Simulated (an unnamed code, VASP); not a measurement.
## Two plane-wave programs on InP

The input INCAR:

```
ALGO = Normal
EDIFF = 1E-6
ENCUT = 520
ISIF = 2
ISMEAR = 0
LASPH = True
LCHARG = False
LREAL = False
LWAVE = False
NBANDS = 16
NELM = 60
PREC = Accurate
SIGMA = 0.05
```

File KPOINTS:

```
k-points
0
Gamma
  12 12 12
```

Contents of POSCAR:

```
InP
1.0
    0.0000000000      3.0866581597      2.9050900326
    2.9050900326      0.0000000000      2.9050900326
    2.9050900326      3.0866581597      0.0000000000
In P
1 1
Direct
    0.0000000000      0.0000000000      0.0000000000
    0.7500000000      0.7500000000      0.7500000000
```

Input for the unnamed code:

```yaml
crystal:
  lattice:
    - [0.0, 3.0866581597, 2.9050900326]
    - [2.9050900326, 0.0, 2.9050900326]
    - [2.9050900326, 3.0866581597, 0.0]
  atoms:
    - { symbol: In, position: [0.0, 0.0, 0.0] }
    - { symbol: P, position: [0.75, 0.75, 0.75] }
basis:
  ecutwfc: 420
kpoints:
  mp_grid: { grid: [12, 12, 12] }
hamiltonian:
  xc: lda
  pseudopotentials: { kind: paw, paw: { folder: soft_1 } }
scf:
  occupations: { method: gaussian, width: 0.05 }
output:
  forces: true
  stress: true
  eigenvalues: true
```

Alike in both runs: task single point; functional LDA; k mesh 12 × 12 × 12; occupations gaussian, width 0.05 eV; no spin polarisation.

|  | VASP | unnamed code |
| --- | --- | --- |
| version | VASP 6.6.1 | unnamed code |
| potentials or method | VASP PAW LDA potentials, release 64 (In_d, P), cutoff 520 eV | scalar-relativistic, plane waves, PAW |
| valence electrons in the cell | 18 | 18 |

|  | VASP | unnamed code | unnamed code less VASP |
| --- | --- | --- | --- |
| gap on the k mesh at the Fermi level (eV) | 0.20 | 0.17 | -0.031 |
| least direct gap on the mesh (eV) | 0.20 | 0.17 | -0.031 |
| pressure (GPa) | -3.3 | -3.3 | -0.01 |
| traceless stress, the component that is largest in VASP (GPa) | -2.02 | -2.02 | -0.001 |

LDA's correlation is that of Perdew and Zunger in VASP and of Perdew and Wang (1992) in the unnamed code.

Time and hardware:

- unnamed code: 5 s of wall time on 1 thread of an Intel Xeon 6975P-C (Granite Rapids), started by `dft run input.yaml --threads 1 --pin off --max-ram 2048MiB --backend cpu --events-out ev --progress --plain --runs-dir out`.

Each run was timed once on a shared host, so it is rough. A run may also have computed things that aren't shown. The unnamed code was a development build. These times show the scale of the cost.
